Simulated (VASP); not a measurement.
# Ni2O5 (cubic X2O5 type) (Pn-3m) in VASP: notebook

The runs below take Ni2O5 (cubic X2O5 type) through single point, with PBE.

All numbers are computed with VASP 6.6.1; they aren't measurements. Logs are shortened: lines on timing, memory, paths and dates and some standing lists are left out, and cuts for length are marked.

## (1) The cell of the first run

It takes space group Pn-3m (No. 224, cubic). Conventional cell: a = 4.919 Å, b = 4.919 Å, c = 4.919 Å, α = 90.00°, β = 90.00°, γ = 90.00°. Ni (site symmetry -3m) has 12 O at 2.13 to 2.46 Å within 2.8 Å. O (site symmetry -3m) has 6 O at 2.13 Å and 6 Ni at 2.46 Å within 2.8 Å. O (site symmetry -42m) has 4 Ni at 2.13 Å and 8 O at 2.13 to 2.46 Å within 2.8 Å.

## (2) Single point, PBE

Contents of INCAR:

```
ALGO = Normal
EDIFF = 1E-6
ENCUT = 520
GGA = PE
ISIF = 2
ISMEAR = -1
KPAR = 4
LASPH = T
LCHARG = F
LREAL = F
LWAVE = F
NBANDS = 63
NELM = 100
PREC = Accurate
SIGMA = 0.06122561905347299
```

Contents of KPOINTS:

```
k-points
0
Gamma
  22 22 22
```

Contents of POSCAR:

```
Ni2O5
1.0
    4.9186008691      0.0000000000      0.0000000000
    0.0000000000      4.9186008691      0.0000000000
    0.0000000000      0.0000000000      4.9186008691
Ni O
4 10
Direct
    0.0000000000      0.0000000000      0.0000000000
    0.5000000000      0.5000000000      0.0000000000
    0.5000000000      0.0000000000      0.5000000000
    0.0000000000      0.5000000000      0.5000000000
    0.5000000000      0.0000000000      0.0000000000
    0.0000000000      0.5000000000      0.0000000000
    0.0000000000      0.0000000000      0.5000000000
    0.5000000000      0.5000000000      0.5000000000
    0.7500000000      0.7500000000      0.2500000000
    0.7500000000      0.2500000000      0.7500000000
    0.2500000000      0.7500000000      0.7500000000
    0.7500000000      0.2500000000      0.2500000000
    0.2500000000      0.7500000000      0.2500000000
    0.2500000000      0.2500000000      0.7500000000
```

Potentials or basis: VASP PAW PBE potentials, release 64 (Ni, O).

The run is started by

```console
$ cat potpaw_PBE.64/Ni/POTCAR potpaw_PBE.64/O/POTCAR > POTCAR
$ mpirun -np 4 vasp_std > vasp.out
```

OUTCAR:

```text
EDIFF = 1E-6
   ENCUT = 520
   GGA = PE
   ISIF = 2
   ISMEAR = -1
   LASPH = T
   LREAL = F
   NELM = 100
   PREC = Accurate

 ion  position               nearest neighbor table
   1  0.000  0.000  0.000-   9 2.13  10 2.13  11 2.13  12 2.13  13 2.13  14 2.13   5 2.46   6 2.46
                             7 2.46   7 2.46   6 2.46   5 2.46
   2  0.500  0.500  0.000-   9 2.13  10 2.13  11 2.13  12 2.13  13 2.13  14 2.13   5 2.46   6 2.46
                             8 2.46   8 2.46   5 2.46   6 2.46
   3  0.500  0.000  0.500-   9 2.13  10 2.13  11 2.13  12 2.13  13 2.13  14 2.13   5 2.46   7 2.46
                             8 2.46   5 2.46   8 2.46   7 2.46
   4  0.000  0.500  0.500-   9 2.13  10 2.13  11 2.13  12 2.13  13 2.13  14 2.13   6 2.46   7 2.46
                             8 2.46   6 2.46   7 2.46   8 2.46
   5  0.500  0.000  0.000-   1 2.46   2 2.46   3 2.46   3 2.46   2 2.46   1 2.46
   6  0.000  0.500  0.000-   1 2.46   2 2.46   4 2.46   4 2.46   1 2.46   2 2.46
   7  0.000  0.000  0.500-   1 2.46   3 2.46   4 2.46   1 2.46   4 2.46   3 2.46
   8  0.500  0.500  0.500-   2 2.46   3 2.46   4 2.46   2 2.46   3 2.46   4 2.46
   9  0.750  0.750  0.250-   1 2.13   2 2.13   3 2.13   4 2.13
  10  0.750  0.250  0.750-   1 2.13   2 2.13   3 2.13   4 2.13
  11  0.250  0.750  0.750-   1 2.13   2 2.13   3 2.13   4 2.13
  12  0.750  0.250  0.250-   1 2.13   2 2.13   3 2.13   4 2.13
  13  0.250  0.750  0.250-   1 2.13   2 2.13   3 2.13   4 2.13
  14  0.250  0.250  0.750-   1 2.13   2 2.13   3 2.13   4 2.13

  LATTYP: Found a simple cubic cell.
 ALAT       =     4.9186008691

  Lattice vectors:

 A1 = (   4.9186008691,   0.0000000000,   0.0000000000)
 A2 = (   0.0000000000,   4.9186008691,   0.0000000000)
 A3 = (   0.0000000000,   0.0000000000,   4.9186008691)

Analysis of symmetry for initial positions (statically):
=====================================================================
 Subroutine PRICEL returns:
 Original cell was already a primitive cell.

 Routine SETGRP: Setting up the symmetry group for a
 simple cubic supercell.

 Subroutine GETGRP returns: Found 48 space group operations
 (whereof 12 operations were pure point group operations)
 out of a pool of 48 trial point group operations.

The static configuration has the point symmetry D_3d.
 The point group associated with its full space group is O_h .

Analysis of symmetry for dynamics (positions and initial velocities):
=====================================================================
 Subroutine PRICEL returns:
 Original cell was already a primitive cell.

 Routine SETGRP: Setting up the symmetry group for a
 simple cubic supercell.

 Subroutine GETGRP returns: Found 48 space group operations
 (whereof 12 operations were pure point group operations)
 out of a pool of 48 trial point group operations.

The dynamic configuration has the point symmetry D_3d.
 The point group associated with its full space group is O_h .

 Subroutine INISYM returns: Found 48 space group operations
 (whereof 12 operations are pure point group operations),
 and found     1 'primitive' translations

----------------------------------------------------------------------------------------

                                     Primitive cell

  volume of cell :     118.9939

  direct lattice vectors                    reciprocal lattice vectors
     4.918600869  0.000000000  0.000000000     0.203309849  0.000000000  0.000000000
     0.000000000  4.918600869  0.000000000     0.000000000  0.203309849  0.000000000
     0.000000000  0.000000000  4.918600869     0.000000000  0.000000000  0.203309849

  length of vectors
     4.918600869  4.918600869  4.918600869     0.203309849  0.203309849  0.203309849

  position of ions in fractional coordinates (direct lattice)
     0.000000000  0.000000000  0.000000000
     0.500000000  0.500000000  0.000000000
     0.500000000  0.000000000  0.500000000
     0.000000000  0.500000000  0.500000000
     0.500000000  0.000000000  0.000000000
     0.000000000  0.500000000  0.000000000
     0.000000000  0.000000000  0.500000000
     0.500000000  0.500000000  0.500000000
     0.750000000  0.750000000  0.250000000
     0.750000000  0.250000000  0.750000000
     0.250000000  0.750000000  0.750000000
     0.750000000  0.250000000  0.250000000
     0.250000000  0.750000000  0.250000000
     0.250000000  0.250000000  0.750000000

  ion indices of the primitive-cell ions
   primitive index   ion index
                 1           1
                 2           2
                 3           3
                 4           4
                 5           5
                 6           6
                 7           7
                 8           8
                 9           9
                10          10
                11          11
                12          12
                13          13
                14          14

----------------------------------------------------------------------------------------

 KPOINTS: k-points

Automatic generation of k-mesh.
 Grid dimensions read from file:
 generate k-points for:   22   22   22

 Generating k-lattice:

  Cartesian coordinates                     Fractional coordinates (reciprocal lattice)
     0.009241357  0.000000000  0.000000000     0.045454545  0.000000000  0.000000000
     0.000000000  0.009241357  0.000000000     0.000000000  0.045454545  0.000000000
     0.000000000  0.000000000  0.009241357     0.000000000  0.000000000  0.045454545

  Length of vectors
     0.009241357  0.009241357  0.009241357

  Shift w.r.t. Gamma in fractional coordinates (k-lattice)
     0.000000000  0.000000000  0.000000000

 Subroutine IBZKPT returns following result:
 ===========================================

 Found    364 irreducible k-points:

 Following reciprocal coordinates:
            Coordinates               Weight
  0.000000  0.000000  0.000000      1.000000
  0.045455  0.000000  0.000000      6.000000
  0.090909  0.000000  0.000000      6.000000
  0.136364  0.000000  0.000000      6.000000
  0.181818  0.000000  0.000000      6.000000
  0.227273  0.000000  0.000000      6.000000
[... 16 lines left out ...]
  0.500000  0.045455  0.000000     12.000000
  0.090909  0.090909  0.000000     12.000000
 [... further k-points ...]
   k-points           NKPTS =    364   k-points in BZ     NKDIM =    364   number of bands    NBANDS=     63
   number of dos      NEDOS =    301   number of ions     NIONS =     14
   total plane-waves  NPLWV =  64000
   dimension x,y,z NGX =    40 NGY =   40 NGZ =   40
   dimension x,y,z NGXF=    80 NGYF=   80 NGZF=   80
   ions per type =               4  10
   NGX,Y,Z   is equivalent  to a cutoff of  13.52, 13.52, 13.52 a.u.
   NGXF,Y,Z  is equivalent  to a cutoff of  27.04, 27.04, 27.04 a.u.
 SYSTEM =  unknown system
   PREC   = accura    normal or accurate (medium, high low for compatibility)
   ISTART =      0    job   : 0-new  1-cont  2-samecut
   ICHARG =      2    charge: 1-file 2-atom 10-const
   ISPIN  =      1    spin polarized calculation?
   LNONCOLLINEAR =      F non collinear calculations
   LSORBIT =      F    spin-orbit coupling
   LASPH  =      T    aspherical Exc in radial PAW
   ENCUT  =  520.0 eV  38.22 Ry    6.18 a.u.   9.15  9.15  9.15*2*pi/ulx,y,z
   NELM   =    100;   NELMIN=  2; NELMDL= -5     # of ELM steps
   EDIFF  = 0.1E-05   stopping-criterion for ELM
   LREAL  =      F    real-space projection
   EDIFFG = 0.1E-04   stopping-criterion for IOM
   NSW    =      0    number of steps for IOM
   IBRION =     -1    ionic relax: 0-MD 1-quasi-New 2-CG
   NFREE  =      0    steps in history (QN), initial steepest desc. (CG)
   ISIF   =      2    stress and relaxation
   ISYM   =      2    0-nonsym 1-usesym 2-fastsym
   POTIM  = 0.5000    time-step for ionic-motion
   TEBEG  =    0.0;   TEEND  =   0.0 temperature during run
   PSTRESS=    0.0 pullay stress
   NELECT =     100.0000    total number of electrons
   NUPDOWN=      -1.0000    fix difference up-down
   EMIN   =  10.00;   EMAX   =-10.00  energy-range for DOS
   EFERMI =   0.00;   METHOD = LEGACY
   ISMEAR =    -1;   SIGMA  =   0.06  broadening in eV -4-tet -1-fermi 0-gaus
   EFERMI_NEDOS =   21; number of points for ismear=-14 and -15
   IALGO  =     38    algorithm
   IMIX   =      4    mixing-type and parameters
     AMIX     =   0.40;   BMIX     =  1.00
     AMIX_MAG =   1.60;   BMIX_MAG =  1.00
  volume/ion in A,a.u.               =       8.50        57.36
  Fermi-wavevector in a.u.,A,eV,Ry     =   1.544898  2.919435 32.473174  2.386711
  Thomas-Fermi vector in A             =   2.650354
   LORBIT       =      0    0 simple, 1 ext, 2 COOP (PROOUT), +10 PAW based schemes
   GGA     = PE    functional components
   LHFCALC =     F    Hartree Fock is set to
   AEXX    =    0.0000 exact exchange contribution
   IVDW    =     0    specifies the selected vdW correction
   LEPSILON=     F    determine dielectric tensor
   LRPA    =     F    only Hartree local field effects (RPA)
 non-spin polarized calculation
  energy-cutoff  :      520.00
  volume of cell :      118.99
 maximum number of plane-waves:      3226
 NGX is ok and might be reduce to    40
   NGX = 19   NGY = 19   NGZ = 19

 number of electron     100.0000000 magnetization

 number of electron      99.9999898 magnetization

 Free energy of the ion-electron system (eV)
  ---------------------------------------------------
  ext. energy  EPLUGINS =         0.00000000
  ---------------------------------------------------
  free energy    TOTEN  =       -60.18080183 eV

  energy without entropy =      -60.03098983  energy(sigma->0) =      -60.10589583

 E-fermi :   5.6675     XC(G=0): -12.4729

 val. band max:        5.6671281689   @ k =   0.2273   0.1818   0.0455
 cond. band min:       5.6675083849   @ k =   0.5000   0.2273   0.1818
 fundamental gap:      0.0003802161
 Fermi energy:         5.6675015279

 k-point     1 :       0.0000    0.0000    0.0000
  band No.  band energies     occupation
      1     -15.5989      2.00000
      2     -13.2425      2.00000
      3     -13.2425      2.00000
      4     -12.2535      2.00000
      5     -12.2535      2.00000
      6     -12.2535      2.00000
[... 54 lines left out ...]
     61      10.3083      0.00000
     62      13.7183      0.00000

 k-point     2 :       0.0455    0.0000    0.0000
  band No.  band energies     occupation
      1     -15.5917      2.00000
      2     -13.2786      2.00000
      3     -13.2376      2.00000
      4     -12.2529      2.00000
      5     -12.2529      2.00000
      6     -12.2264      2.00000
[... 54 lines left out ...]
     61      10.3331      0.00000
     62      13.6589      0.00000

 k-point     3 :       0.0909    0.0000    0.0000
  band No.  band energies     occupation
      1     -15.5702      2.00000
      2     -13.3748      2.00000
      3     -13.2228      2.00000
      4     -12.2511      2.00000
      5     -12.2511      2.00000
      6     -12.1595      2.00000
[... 1354 lines left out ...]
     61      12.2929      0.00000
     62      12.2929      0.00000

 k-point    24 :       0.0909    0.0909    0.0000
  band No.  band energies     occupation
      1     -15.5418      2.00000
      2     -13.4162      2.00000
      3     -13.2855      2.00000
      4     -12.2709      2.00000
      5     -12.2572      2.00000
      6     -12.1017      2.00000
[... 54 lines left out ...]
     61      10.4995      0.00000
     62      13.5497      0.00000

 [... further k-points ...]

 [bands above 62 left out]

------------------------ aborting loop because EDIFF is reached ----------------------------------------

  FORCE on cell =-STRESS in cart. coord.  units (eV):
  Direction    XX          YY          ZZ          XY          YZ          ZX
  --------------------------------------------------------------------------------------
  -------------------------------------------------------------------------------------
  Total        2.7222517      2.7222517      2.7222517      0.0000000     -0.0000000     -0.0000000
  in kB       36.6533871     36.6533871     36.6533871      0.0000000     -0.0000000     -0.0000000
  external PRESSURE =      36.6533871 kB  Pullay stress =       0.0000000 kB

 VOLUME and BASIS-vectors are now :
 -----------------------------------------------------------------------------
  energy-cutoff  :      520.00
  volume of cell :      118.99
      direct lattice vectors                 reciprocal lattice vectors
     4.918600869  0.000000000  0.000000000     0.203309849  0.000000000  0.000000000
     0.000000000  4.918600869  0.000000000     0.000000000  0.203309849  0.000000000
     0.000000000  0.000000000  4.918600869     0.000000000  0.000000000  0.203309849

 POSITION                                       TOTAL-FORCE (eV/Angst)
 -----------------------------------------------------------------------------------
      0.00000      0.00000      0.00000         0.000000      0.000000      0.000000
      2.45930      2.45930      0.00000         0.000000      0.000000      0.000000
      2.45930      0.00000      2.45930         0.000000      0.000000      0.000000
      0.00000      2.45930      2.45930         0.000000      0.000000      0.000000
      2.45930      0.00000      0.00000         0.000000      0.000000      0.000000
      0.00000      2.45930      0.00000         0.000000      0.000000      0.000000
      0.00000      0.00000      2.45930         0.000000      0.000000      0.000000
      2.45930      2.45930      2.45930         0.000000      0.000000      0.000000
      3.68895      3.68895      1.22965         0.000000      0.000000     -0.000000
      3.68895      1.22965      3.68895         0.000000     -0.000000      0.000000
      1.22965      3.68895      3.68895        -0.000000      0.000000     -0.000000
      3.68895      1.22965      1.22965        -0.000000     -0.000000      0.000000
      1.22965      3.68895      1.22965        -0.000000      0.000000     -0.000000
      1.22965      1.22965      3.68895        -0.000000     -0.000000     -0.000000
 -----------------------------------------------------------------------------------
    total drift:                               -0.000000      0.000000     -0.000000

  FREE ENERGIE OF THE ION-ELECTRON SYSTEM (eV)
  ---------------------------------------------------
  free  energy   TOTEN  =       -60.1808018285 eV

  energy  without entropy=      -60.0309898295  energy(sigma->0) =      -60.10589583
```

It took 15 min on 4 MPI ranks of Intel Xeon Platinum 8488C (Sapphire Rapids), shared host; peak memory 1.6 GiB.

What came out:

```
Free energy            : -60.1808 eV
Pressure               : 3.7 GPa
Band gap on the k mesh : zero (bands 50 and 51 overlap by 0.43 eV)
```

Caveat: the cell stands under pressure; the run has no spin polarisation; semilocal functionals often make such compounds metallic where correlation or magnetic order opens a gap, which also shifts bond lengths.

(Part 1 of 2 ends here.)
